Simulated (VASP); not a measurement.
# Li17Nb16O48 (a cell with a defect) in VASP: notebook, part 2 of 2

VASP 6.6.1.

**3. Single point, PBE**

File INCAR:

```
PREC = Accurate ; ENCUT = 650
EDIFF = 1E-6 ; ISMEAR = -1
SIGMA = 0.01 ; LREAL = Auto
LASPH = T ; NELM = 120
ALGO = Normal ; ISIF = 2
LWAVE = F ; LCHARG = F
GGA = PE ; NELECT = 546.0
NBANDS = 320 ; GGA_COMPAT = F
ISYM = -1
```

File KPOINTS:

```
explicit points
1
Reciprocal
  0.25000000   0.25000000   0.25000000 1
```

File POSCAR:

```
Li17Nb16O48
1.0
    5.1899002700      2.9963903200      9.3444465000
   -5.1899002700      2.9963903200      9.3444465000
    0.0000000000     -5.9927806400      9.3444465000
Li Nb O
17 16 48
Direct
    0.3608293000      0.3609348100      0.3594667600
    0.1104867500      0.1089841200      0.1087817600
    0.3607013800      0.3576213200      0.8602673200
    0.1097933300      0.1111874500      0.6087894600
    0.3609313500      0.8601135700      0.3576673500
    0.1092360400      0.6092573000      0.1112394200
    0.3606966200      0.8598247100      0.8597571400
    0.1094596200      0.6086788800      0.6089225700
    0.8643346700      0.3636493900      0.3639031000
    0.5930573200      0.0927593200      0.0928370600
    0.8613508500      0.3596779400      0.8602895900
    0.6098354600      0.1086112600      0.6096522800
    0.8602577300      0.8603828300      0.3609013200
    0.6092361600      0.6097414300      0.1090460300
    0.8583052000      0.8601495300      0.8601651200
    0.6118722800      0.6087298100      0.6092644900
    0.6685433800      0.1676707900      0.1674933300
    0.4975303400      0.5021864100      0.5018895100
    0.2509028500      0.2494432300      0.2494267500
    0.4993431500      0.5007597000      0.9999280300
    0.2488670800      0.2508501300      0.7481818500
    0.5004678200      0.9988128500      0.5006948600
    0.2488455500      0.7481900300      0.2509265700
    0.4973872600      0.9966990300      0.9966960600
    0.2505079700      0.7498181700      0.7498962400
    0.9998849700      0.4992884900      0.4993397700
    0.7570960300      0.2565240900      0.2564165400
    1.0028164800      0.5018198500      0.9969392900
    0.7500395200      0.2493274000      0.7504133900
    1.0025498600      0.9968365700      0.5022450400
    0.7500048100      0.7503515800      0.2494214800
    1.0014299500      0.9998504200      0.9987456000
    0.7515393900      0.7482304900      0.7481756500
    0.1424801700      0.3208438400      0.4443486700
    0.3223130300      0.4451260700      0.1407270400
    0.4583761400      0.1392260200      0.3117268400
    0.1985083600      0.0705366300      0.3916908200
    0.3890971400      0.1922914500      0.0710783100
    0.0736986500      0.3905340100      0.1948198400
    0.1389686900      0.3224582800      0.9453325900
    0.3210546600      0.4450586200      0.6414472000
    0.4443406100      0.1396578400      0.8187549300
    0.1922078300      0.0727625900      0.8919619800
    0.3884002700      0.1962545400      0.5703206100
    0.0700926700      0.3917214600      0.6952664700
    0.1420804000      0.8203688700      0.4451324200
    0.3193985900      0.9437262300      0.1396885600
    0.4459239100      0.6383414800      0.3225138600
    0.1958924500      0.5694497700      0.3916991400
    0.3926043300      0.6915767500      0.0727723900
    0.0710173300      0.8878245400      0.1962415800
    0.1400047400      0.8207972300      0.9460490900
    0.3214718400      0.9459945700      0.6394121700
    0.4466328100      0.6393836200      0.8208613500
    0.1958032300      0.5713117900      0.8904415600
    0.3911010300      0.6951504200      0.5713555400
    0.0719796400      0.8904103400      0.6952166000
    0.6427588100      0.3202297600      0.4506570300
    0.8208187100      0.4506611800      0.1420954500
    0.9512407700      0.1420498100      0.3203225400
    0.6949710800      0.0783949700      0.3843930800
    0.8849560400      0.1944043500      0.0783362700
    0.5789247700      0.3844388800      0.1943620700
    0.6398650300      0.3118610100      0.9576475100
    0.8214429400      0.4443506600      0.6419013900
    0.9457756400      0.1406679200      0.8217174500
    0.6928565700      0.0710036000      0.8885844800
    0.8911711700      0.1947926000      0.5731680500
    0.5711931200      0.3915799000      0.6979308000
    0.6412853400      0.8217643000      0.4451170900
    0.8125236800      0.9576373200      0.1392333900
    0.9449372400      0.6417897600      0.3209008000
    0.6954474800      0.5731074000      0.3904831300
    0.8922308300      0.6979503600      0.0705215200
    0.5716477600      0.8885660700      0.1922786800
    0.6402791500      0.8187198500      0.9437671800
    0.8231268900      0.9452818600      0.6384352100
    0.9457064400      0.6414297000      0.8204517300
    0.6968293300      0.5704281600      0.8878024700
    0.8923338500      0.6952962400      0.5694246900
    0.5734180900      0.8919828500      0.6915485900
```

Potentials or basis: VASP PAW PBE potentials, release 64 (Li_sv, Nb_sv, O).

Run with:

```
$ cat potpaw_PBE.64/Li_sv/POTCAR potpaw_PBE.64/Nb_sv/POTCAR potpaw_PBE.64/O/POTCAR > POTCAR
$ mpirun -np 1 vasp_std > vasp.out
```

Wall time 18 min (1 thread of AMD EPYC 9R45 (Zen 5), shared host); peak memory 1.6 GiB.

It converged, with:

```yaml
Free_energy: -649.5288 eV
Largest_force: 0.185 eV/Å
```

Forces on the atoms (eV/Å):
```
Li   0.001 -0.001  0.003
Li   0.002  0.004 -0.003
Li   0.004 -0.001 -0.001
Li  -0.001  0.001  0.001
Li   0.002  0.004 -0.002
Li   0.002 -0.001  0.001
Li  -0.001 -0.001  0.002
Li   0.000  0.001 -0.008
Li  -0.002  0.001 -0.006
Li   0.001  0.001  0.017
Li   0.002  0.001  0.002
Li   0.002 -0.003 -0.002
Li  -0.001  0.000 -0.001
Li  -0.003  0.001 -0.001
Li  -0.003  0.000 -0.001
Li   0.001  0.002 -0.002
Li  -0.001 -0.004  0.000
Nb   0.006 -0.003  0.171
Nb   0.011  0.018  0.174
Nb   0.015  0.000  0.170
Nb  -0.008 -0.007  0.167
Nb  -0.004  0.013  0.175
Nb   0.010  0.000  0.163
Nb  -0.004 -0.004  0.160
Nb   0.000  0.001  0.185
Nb   0.001  0.001  0.163
Nb   0.000 -0.008  0.162
Nb  -0.006  0.005  0.172
Nb   0.007 -0.013  0.174
Nb  -0.003  0.004  0.171
Nb  -0.018 -0.001  0.174
Nb  -0.008 -0.012  0.171
Nb  -0.007  0.006  0.165
O   -0.001  0.016 -0.051
O    0.014 -0.008 -0.063
O   -0.021 -0.019 -0.056
O   -0.015 -0.013 -0.063
O    0.000 -0.011 -0.056
O   -0.007  0.007 -0.062
O    0.005  0.019 -0.054
O    0.020 -0.009 -0.057
O   -0.010 -0.009 -0.055
O   -0.007 -0.005 -0.056
O    0.014 -0.011 -0.052
O    0.000  0.016 -0.056
O   -0.002  0.022 -0.056
O    0.014 -0.006 -0.055
O   -0.021 -0.005 -0.056
O   -0.015 -0.007 -0.056
O    0.008 -0.006 -0.055
O    0.001  0.017 -0.051
O   -0.003  0.026 -0.058
O    0.023 -0.007 -0.058
O   -0.020 -0.017 -0.057
O   -0.011 -0.007 -0.061
O    0.009 -0.008 -0.061
O    0.001  0.013 -0.061
O   -0.007  0.026 -0.054
O    0.025 -0.008 -0.054
O   -0.019 -0.015 -0.054
O   -0.012 -0.014 -0.055
O    0.019 -0.002 -0.055
O   -0.005  0.018 -0.055
O   -0.007  0.022 -0.052
O    0.016 -0.007 -0.053
O   -0.016 -0.010 -0.062
O   -0.010  0.004 -0.054
O    0.010  0.000 -0.063
O   -0.005  0.021 -0.061
O    0.004  0.017 -0.064
O    0.022 -0.007 -0.055
O   -0.015 -0.007 -0.051
O   -0.005 -0.009 -0.060
O    0.022 -0.009 -0.061
O    0.010  0.005 -0.057
O   -0.002  0.015 -0.055
O    0.015 -0.013 -0.056
O   -0.016 -0.013 -0.058
O   -0.015 -0.008 -0.054
O    0.016 -0.009 -0.056
O    0.001  0.011 -0.055
```

Levels at points of the mesh, in eV from the Fermi level:
| k point | band 269 | band 270 | band 271 | band 272 | band 273 | band 274 | band 275 | band 276 | band 277 | band 278 |
| --- | --- | --- | --- | --- | --- | --- | --- | --- | --- | --- |
| (0.25, 0.25, 0.25) | -0.40 | -0.38 | -0.37 | -0.28 | -0.27 | 3.39 | 3.43 | 3.44 | 3.50 | 3.52 |

Caveat: the cell carries a net charge on a neutralising background, which shifts energy and pressure; the cell is charged against a uniform background, so pressure and absolute levels hang on convention.
